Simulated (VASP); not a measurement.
## Hf3ZrTe8: single point with PBE

Crystal: Hf3ZrTe8.

```xyz
12
Lattice="6.8905 0.0000 0.0000 0.0000 7.9532 0.0000 -0.0015 0.0000 7.1709" Properties=species:S:1:pos:R:3 pbc="T T T"
Zr    0.0000    3.9766    0.0000
Hf    0.0000    0.0000    0.0000
Hf    3.4453    1.9917    0.0000
Hf    3.4453    5.9615    0.0000
Te    5.7340    1.9762    1.7800
Te    2.3111    3.9766    1.7815
Te    5.7340    5.9770    1.7800
Te    2.2947    0.0000    1.7705
Te    1.1551    1.9762    5.3909
Te    4.5779    3.9766    5.3894
Te    1.1551    5.9770    5.3909
Te    4.5943    0.0000    5.4004
```

```json
{
  "Program": "VASP 6.6.1",
  "Task": "single point",
  "Functional": "PBE",
  "Potentials or basis": "VASP PAW PBE potentials, release 64 (Zr_sv, Hf_pv, Te)",
  "Cutoff": "500 eV",
  "k mesh": "4 × 2 × 4",
  "Occupations": "gaussian, width 0.1 eV",
  "Spin": "no spin polarisation",
  "Dipole correction": "no",
  "Further INCAR settings": "ALGO = Normal; EDIFF = 1e-06; NBANDS = 57"
}
```

```json
{"Pressure": "-0.2 GPa", "Largest force": "0.044 eV/Å", "Band gap on the k mesh": "zero (bands 45 and 46 overlap by 0.50 eV)"}
```

Forces on the atoms (eV/Å):
```
Zr   0.000  0.000  0.000
Hf   0.000  0.000  0.000
Hf   0.000  0.008  0.000
Hf   0.000 -0.008  0.000
Te  -0.033 -0.023  0.018
Te   0.005  0.000  0.017
Te  -0.033  0.023  0.018
Te  -0.015  0.000  0.003
Te   0.033 -0.023 -0.018
Te  -0.005  0.000 -0.017
Te   0.033  0.023 -0.018
Te   0.015  0.000 -0.003
```

Stress tensor (GPa, compression positive):
```
-0.83  0.00 -0.12
 0.00  0.15  0.00
-0.12  0.00  0.11
```

Levels at points of the mesh, in eV from the Fermi level:
| k point | band 43 | band 44 | band 45 | band 46 | band 47 | band 48 |
| --- | --- | --- | --- | --- | --- | --- |
| (0.00, 0.00, 0.00) | -0.35 | 0.07 | 0.37 | 0.37 | 0.73 | 0.85 |
| (0.50, 0.00, 0.00) | -0.84 | -0.83 | -0.80 | 0.06 | 0.10 | 0.33 |
| (0.00, 0.50, 0.00) | -1.16 | -0.51 | -0.48 | 0.68 | 0.84 | 1.32 |
| (0.50, 0.50, 0.00) | -1.20 | -1.18 | -1.14 | 0.70 | 0.72 | 0.86 |
| (0.00, 0.00, 0.50) | -0.94 | -0.13 | 0.26 | 0.26 | 0.83 | 0.83 |
| (0.50, 0.00, 0.50) | -0.93 | -0.85 | -0.80 | -0.13 | -0.12 | 0.35 |
| (0.00, 0.50, 0.50) | -1.36 | -1.08 | -1.06 | 0.91 | 1.08 | 1.08 |
| (0.50, 0.50, 0.50) | -1.45 | -1.45 | -1.35 | 0.65 | 0.75 | 0.85 |

Run time: 12 min on 1 thread of Oxide Virtual Turin-like Processor, with other jobs on the host, peak memory 0.6 GiB.

Caveat: the k points lie up to 0.40 Å⁻¹ apart, too coarse for converged energies and pressures of a metal; spin-orbit coupling is left out, which moves the levels of the heavy elements; this functional lacks dispersion, which binds layers or chains, so the pressure and a relaxed spacing across them are unreliable.
